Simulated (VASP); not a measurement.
# MnRu (P-6m2) in VASP: single point with LDA

Aim: the single point of MnRu with LDA.

Everything below comes from runs of VASP 6.6.1. Logs are shortened: lines on timing, memory, paths and dates and some standing lists are left out, and cuts for length are marked.

**1. The cell of the first run**

Symmetry: P-6m2, No. 187, hexagonal system. The conventional cell has a = 2.625 Å, b = 2.625 Å, c = 4.066 Å, α = 90.00°, β = 90.00°, γ = 120.00°. Mn (site symmetry -6m2) has 6 Ru at 2.54 Å and 6 Mn at 2.63 Å within 3.3 Å. Ru (site symmetry -6m2) has 6 Mn at 2.54 Å and 6 Ru at 2.63 Å within 3.3 Å.

**2. Single point, LDA, collinear spin, ferromagnetic start**

File INCAR:

```
SYSTEM = MnRu
ALGO = Normal
EDIFF = 1E-6
ENCUT = 500
GGA_COMPAT = .False.
ISIF = 2
ISMEAR = -1
ISPIN = 2
LASPH = .True.
LCHARG = .False.
LMAXMIX = 4
LORBIT = 11
LREAL = .False.
LWAVE = .False.
MAGMOM = 4 1.5
NBANDS = 24
NELM = 200
PREC = Accurate
SIGMA = 0.05
```

File KPOINTS:

```
k-points
0
Gamma
  11 11 6
  0 0 0
```

File POSCAR:

```
MnRu
1.0
    2.6252191426      0.0000000000      0.0000000000
   -1.3126095713      2.2735064680      0.0000000000
    0.0000000000      0.0000000000      4.0655071500
Mn Ru
1 1
Direct
    0.6666666667      0.3333333333      0.5000000000
    0.3333333333      0.6666666667      0.0000000000
```

Potentials or basis: VASP PAW LDA potentials, release 64 (Mn_pv, Ru_pv).

On the command line:

```
$ cat potpaw_LDA.64/Mn_pv/POTCAR potpaw_LDA.64/Ru_pv/POTCAR > POTCAR
$ mpirun -np 1 vasp_std > vasp.out
```

OUTCAR:

```text
SYSTEM = MnRu
   EDIFF = 1E-6
   ENCUT = 500
   ISIF = 2
   ISMEAR = -1
   ISPIN = 2
   LASPH = .True.
   LORBIT = 11
   LREAL = .False.
   NELM = 200
   PREC = Accurate

 ion  position               nearest neighbor table
   1  0.667  0.333  0.500-   2 2.54   2 2.54   2 2.54   2 2.54   2 2.54   2 2.54
   2  0.333  0.667  0.000-   1 2.54   1 2.54   1 2.54   1 2.54   1 2.54   1 2.54

  LATTYP: Found a hexagonal cell.
 ALAT       =     2.6252191426
 C/A-ratio  =     1.5486353440

  Lattice vectors:

 A1 = (   2.6252191426,   0.0000000000,   0.0000000000)
 A2 = (  -1.3126095713,   2.2735064680,   0.0000000000)
 A3 = (   0.0000000000,   0.0000000000,   4.0655071500)

Analysis of symmetry for initial positions (statically):
=====================================================================
 Subroutine PRICEL returns:
 Original cell was already a primitive cell.

 Routine SETGRP: Setting up the symmetry group for a
 hexagonal supercell.

 Subroutine GETGRP returns: Found 12 space group operations
 (whereof 12 operations were pure point group operations)
 out of a pool of 24 trial point group operations.

The static configuration has the point symmetry D_3h.

Analysis of symmetry for dynamics (positions and initial velocities):
=====================================================================
 Subroutine PRICEL returns:
 Original cell was already a primitive cell.

 Routine SETGRP: Setting up the symmetry group for a
 hexagonal supercell.

 Subroutine GETGRP returns: Found 12 space group operations
 (whereof 12 operations were pure point group operations)
 out of a pool of 24 trial point group operations.

The dynamic configuration has the point symmetry D_3h.

Analysis of structural, dynamic, and magnetic symmetry:
=====================================================================
 Subroutine PRICEL returns:
 Original cell was already a primitive cell.

 Routine SETGRP: Setting up the symmetry group for a
 hexagonal supercell.

 Subroutine GETGRP returns: Found 12 space group operations
 (whereof 12 operations were pure point group operations)
 out of a pool of 24 trial point group operations.

The overall configuration has the point symmetry D_3h.

 Subroutine INISYM returns: Found 12 space group operations
 (whereof 12 operations are pure point group operations),
 and found     1 'primitive' translations

----------------------------------------------------------------------------------------

                                     Primitive cell

  volume of cell :      24.2648

  direct lattice vectors                    reciprocal lattice vectors
     2.625219143  0.000000000  0.000000000     0.380920581  0.219924600  0.000000000
    -1.312609571  2.273506468  0.000000000     0.000000000  0.439849199  0.000000000
     0.000000000  0.000000000  4.065507150     0.000000000  0.000000000  0.245971773

  length of vectors
     2.625219143  2.625219143  4.065507150     0.439849199  0.439849199  0.245971773

  position of ions in fractional coordinates (direct lattice)
     0.666666667  0.333333333  0.500000000
     0.333333333  0.666666667  0.000000000

  ion indices of the primitive-cell ions
   primitive index   ion index
                 1           1
                 2           2

----------------------------------------------------------------------------------------

 KPOINTS: k-points

Automatic generation of k-mesh.
 Grid dimensions read from file:
 generate k-points for:   11   11    6

 Generating k-lattice:

  Cartesian coordinates                     Fractional coordinates (reciprocal lattice)
     0.034629144  0.019993145  0.000000000     0.090909091  0.000000000  0.000000000
     0.000000000  0.039986291  0.000000000     0.000000000  0.090909091  0.000000000
     0.000000000  0.000000000  0.040995295     0.000000000  0.000000000  0.166666667

  Length of vectors
     0.039986291  0.039986291  0.040995295

  Shift w.r.t. Gamma in fractional coordinates (k-lattice)
     0.000000000  0.000000000  0.000000000

 Subroutine IBZKPT returns following result:
 ===========================================

 Found     64 irreducible k-points:

 Following reciprocal coordinates:
            Coordinates               Weight
  0.000000  0.000000  0.000000      1.000000
  0.090909  0.000000  0.000000      6.000000
  0.181818  0.000000  0.000000      6.000000
  0.272727  0.000000  0.000000      6.000000
  0.363636  0.000000  0.000000      6.000000
  0.454545  0.000000  0.000000      6.000000
[... 16 lines left out ...]
  0.090909  0.090909  0.166667     12.000000
  0.181818  0.090909  0.166667     24.000000
 [... further k-points ...]
   k-points           NKPTS =     64   k-points in BZ     NKDIM =     64   number of bands    NBANDS=     24
   number of dos      NEDOS =    301   number of ions     NIONS =      2
   total plane-waves  NPLWV =  12000
   dimension x,y,z NGX =    20 NGY =   20 NGZ =   30
   dimension x,y,z NGXF=    40 NGYF=   40 NGZF=   60
   ions per type =               1   1
   NGX,Y,Z   is equivalent  to a cutoff of  12.67, 12.67, 12.27 a.u.
   NGXF,Y,Z  is equivalent  to a cutoff of  25.33, 25.33, 24.54 a.u.
 SYSTEM =  MnRu
   PREC   = accura    normal or accurate (medium, high low for compatibility)
   ISTART =      0    job   : 0-new  1-cont  2-samecut
   ICHARG =      2    charge: 1-file 2-atom 10-const
   ISPIN  =      2    spin polarized calculation?
   LNONCOLLINEAR =      F non collinear calculations
   LSORBIT =      F    spin-orbit coupling
   LASPH  =      T    aspherical Exc in radial PAW
   ENCUT  =  500.0 eV  36.75 Ry    6.06 a.u.   4.79  4.79  7.41*2*pi/ulx,y,z
   NELM   =    200;   NELMIN=  2; NELMDL= -5     # of ELM steps
   EDIFF  = 0.1E-05   stopping-criterion for ELM
   LREAL  =      F    real-space projection
   EDIFFG = 0.1E-04   stopping-criterion for IOM
   NSW    =      0    number of steps for IOM
   IBRION =     -1    ionic relax: 0-MD 1-quasi-New 2-CG
   NFREE  =      0    steps in history (QN), initial steepest desc. (CG)
   ISIF   =      2    stress and relaxation
   ISYM   =      2    0-nonsym 1-usesym 2-fastsym
   POTIM  = 0.5000    time-step for ionic-motion
   TEBEG  =    0.0;   TEEND  =   0.0 temperature during run
   PSTRESS=    0.0 pullay stress
   NELECT =      27.0000    total number of electrons
   NUPDOWN=      -1.0000    fix difference up-down
   EMIN   =  10.00;   EMAX   =-10.00  energy-range for DOS
   EFERMI =   0.00;   METHOD = LEGACY
   ISMEAR =    -1;   SIGMA  =   0.05  broadening in eV -4-tet -1-fermi 0-gaus
   EFERMI_NEDOS =   21; number of points for ismear=-14 and -15
   IALGO  =     38    algorithm
   IMIX   =      4    mixing-type and parameters
     AMIX     =   0.40;   BMIX     =  1.00
     AMIX_MAG =   1.60;   BMIX_MAG =  1.00
  volume/ion in A,a.u.               =      12.13        81.87
  Fermi-wavevector in a.u.,A,eV,Ry     =   1.696435  3.205798 39.156100  2.877892
  Thomas-Fermi vector in A             =   2.777298
   LORBIT       =     11    0 simple, 1 ext, 2 COOP (PROOUT), +10 PAW based schemes
   GGA     = CA    functional components
   LHFCALC =     F    Hartree Fock is set to
   AEXX    =    0.0000 exact exchange contribution
   IVDW    =     0    specifies the selected vdW correction
   LEPSILON=     F    determine dielectric tensor
   LRPA    =     F    only Hartree local field effects (RPA)
 spin polarized calculation
  energy-cutoff  :      500.00
  volume of cell :       24.26
 maximum number of plane-waves:       626
 NGX is ok and might be reduce to    20

 number of electron      27.0000017 magnetization       0.0010604

 Free energy of the ion-electron system (eV)
  ---------------------------------------------------
  ext. energy  EPLUGINS =         0.00000000
  ---------------------------------------------------
  free energy    TOTEN  =       -20.76479748 eV

  energy without entropy =      -20.74754117  energy(sigma->0) =      -20.75616932

 E-fermi :  11.6226     XC(G=0): -14.3782

 val. band max:       11.6078841384   @ k =   0.3636   0.0909   0.3333
 cond. band min:      11.6227583724   @ k =   0.0909   0.0000   0.0000
 fundamental gap:      0.0148742340
 Fermi energy:        11.6225783374

 spin component 1

 k-point     1 :       0.0000    0.0000    0.0000
  band No.  band energies     occupation
      1     -36.0418      1.00000
      2     -35.7090      1.00000
      3     -35.7090      1.00000
      4     -31.0740      1.00000
      5     -30.5897      1.00000
      6     -30.5897      1.00000
[... 16 lines left out ...]
     23      33.2821      0.00000
     24      34.9589      0.00000

 k-point     2 :       0.0909    0.0000    0.0000
  band No.  band energies     occupation
      1     -36.0348      1.00000
      2     -35.7365      1.00000
      3     -35.7157      1.00000
      4     -31.0665      1.00000
      5     -30.6732      1.00000
      6     -30.6087      1.00000
[... 16 lines left out ...]
     23      32.5477      0.00000
     24      33.2595      0.00000

 k-point     3 :       0.1818    0.0000    0.0000
  band No.  band energies     occupation
      1     -36.0162      1.00000
      2     -35.8097      1.00000
      3     -35.7334      1.00000
      4     -31.0463      1.00000
      5     -30.8939      1.00000
      6     -30.6593      1.00000
[... 16 lines left out ...]
     23      30.8475      0.00000
     24      31.6486      0.00000
[... 514 lines left out ...]
 k-point    23 :       0.0909    0.0909    0.1667
  band No.  band energies     occupation
      1     -36.0144      1.00000
      2     -35.7856      1.00000
      3     -35.7292      1.00000
      4     -31.0654      1.00000
      5     -30.8189      1.00000
      6     -30.6492      1.00000
[... 16 lines left out ...]
     23      30.8847      0.00000
     24      32.5526      0.00000

 k-point    24 :       0.1818    0.0909    0.1667
  band No.  band energies     occupation
      1     -35.9965      1.00000
      2     -35.8663      1.00000
      3     -35.7538      1.00000
      4     -31.0604      1.00000
      5     -31.0324      1.00000
      6     -30.7204      1.00000
[... 16 lines left out ...]
     23      30.1070      0.00000
     24      31.9753      0.00000

 [... further k-points ...]

 spin component 2

 k-point     1 :       0.0000    0.0000    0.0000
  band No.  band energies     occupation
      1     -36.0402      1.00000
      2     -35.7076      1.00000
      3     -35.7076      1.00000
      4     -31.0744      1.00000
      5     -30.5901      1.00000
      6     -30.5901      1.00000
[... 16 lines left out ...]
     23      33.2826      0.00000
     24      34.9592      0.00000

 k-point     2 :       0.0909    0.0000    0.0000
  band No.  band energies     occupation
      1     -36.0332      1.00000
      2     -35.7351      1.00000
      3     -35.7143      1.00000
      4     -31.0669      1.00000
      5     -30.6736      1.00000
      6     -30.6091      1.00000
[... 16 lines left out ...]
     23      32.5478      0.00000
     24      33.2598      0.00000

 k-point     3 :       0.1818    0.0000    0.0000
  band No.  band energies     occupation
      1     -36.0146      1.00000
      2     -35.8083      1.00000
      3     -35.7320      1.00000
      4     -31.0467      1.00000
      5     -30.8943      1.00000
      6     -30.6598      1.00000
[... 16 lines left out ...]
     23      30.8478      0.00000
     24      31.6489      0.00000
[... 514 lines left out ...]
 k-point    23 :       0.0909    0.0909    0.1667
  band No.  band energies     occupation
      1     -36.0128      1.00000
      2     -35.7842      1.00000
      3     -35.7278      1.00000
      4     -31.0658      1.00000
      5     -30.8193      1.00000
      6     -30.6497      1.00000
[... 16 lines left out ...]
     23      30.8850      0.00000
     24      32.5528      0.00000

 k-point    24 :       0.1818    0.0909    0.1667
  band No.  band energies     occupation
      1     -35.9949      1.00000
      2     -35.8649      1.00000
      3     -35.7524      1.00000
      4     -31.0608      1.00000
      5     -31.0328      1.00000
      6     -30.7209      1.00000
[... 16 lines left out ...]
     23      30.1072      0.00000
     24      31.9755      0.00000

 [... further k-points ...]

------------------------ aborting loop because EDIFF is reached ----------------------------------------

  FORCE on cell =-STRESS in cart. coord.  units (eV):
  Direction    XX          YY          ZZ          XY          YZ          ZX
  --------------------------------------------------------------------------------------
  -------------------------------------------------------------------------------------
  Total       -1.5891773     -1.5891773     -1.7003324      0.0000000      0.0000000     -0.0000000
  in kB     -104.9316384   -104.9316384   -112.2710895      0.0000000      0.0000000     -0.0000000
  external PRESSURE =    -107.3781221 kB  Pullay stress =       0.0000000 kB

 VOLUME and BASIS-vectors are now :
 -----------------------------------------------------------------------------
  energy-cutoff  :      500.00
  volume of cell :       24.26
      direct lattice vectors                 reciprocal lattice vectors
     2.625219143  0.000000000  0.000000000     0.380920581  0.219924600  0.000000000
    -1.312609571  2.273506468  0.000000000     0.000000000  0.439849199  0.000000000
     0.000000000  0.000000000  4.065507150     0.000000000  0.000000000  0.245971773

 POSITION                                       TOTAL-FORCE (eV/Angst)
 -----------------------------------------------------------------------------------
      1.31261      0.75784      2.03275        -0.000000      0.000000      0.000000
     -0.00000      1.51567      0.00000         0.000000      0.000000      0.000000
 -----------------------------------------------------------------------------------
    total drift:                                0.000000     -0.000000      0.000000

  FREE ENERGIE OF THE ION-ELECTRON SYSTEM (eV)
  ---------------------------------------------------
  free  energy   TOTEN  =       -20.7647974784 eV

  energy  without entropy=      -20.7475411672  energy(sigma->0) =      -20.75616932

 total charge

# of ion       s       p       d       tot
------------------------------------------
    1        0.392   6.361   5.144  11.897
    2        0.444   6.347   6.016  12.808
--------------------------------------------------
tot          0.836  12.709  11.161  24.705

 magnetization (x)

# of ion       s       p       d       tot
------------------------------------------
    1        0.000   0.000   0.001   0.001
    2       -0.000   0.000  -0.000  -0.000
--------------------------------------------------
tot         -0.000   0.000   0.001   0.001
```

Run time: 64 s. Hardware: 1 thread of Intel Xeon 8481C, shared host; peak memory 0.17 GiB.

Results:

```
Free energy                                           : -20.7648 eV
Pressure                                              : -10.7 GPa
Net moment                                            : 0.00 μB per cell
Valence electrons inside the program's atomic spheres : Mn 11.90; Ru 12.81
```

Levels at points of the mesh, in eV from the Fermi level:
Spin up:
```tsv
k point	band 12	band 13	band 14	band 15	band 16	band 17
(0.00, 0.00, 0.00)	-0.79	-0.79	-0.72	-0.72	1.45	1.45
(0.00, 0.00, 0.50)	-1.49	-1.49	-1.38	0.80	0.80	1.10
```
Spin down:
```tsv
k point	band 12	band 13	band 14	band 15	band 16	band 17
(0.00, 0.00, 0.00)	-0.79	-0.79	-0.72	-0.72	1.45	1.45
(0.00, 0.00, 0.50)	-1.49	-1.49	-1.38	0.80	0.80	1.10
```

Caveat: the cell stands under tension; an empty level that is flat over the whole mesh can mark a ghost state of the potentials, or a narrow d or f band; the moments typed at the start vanished in this run.
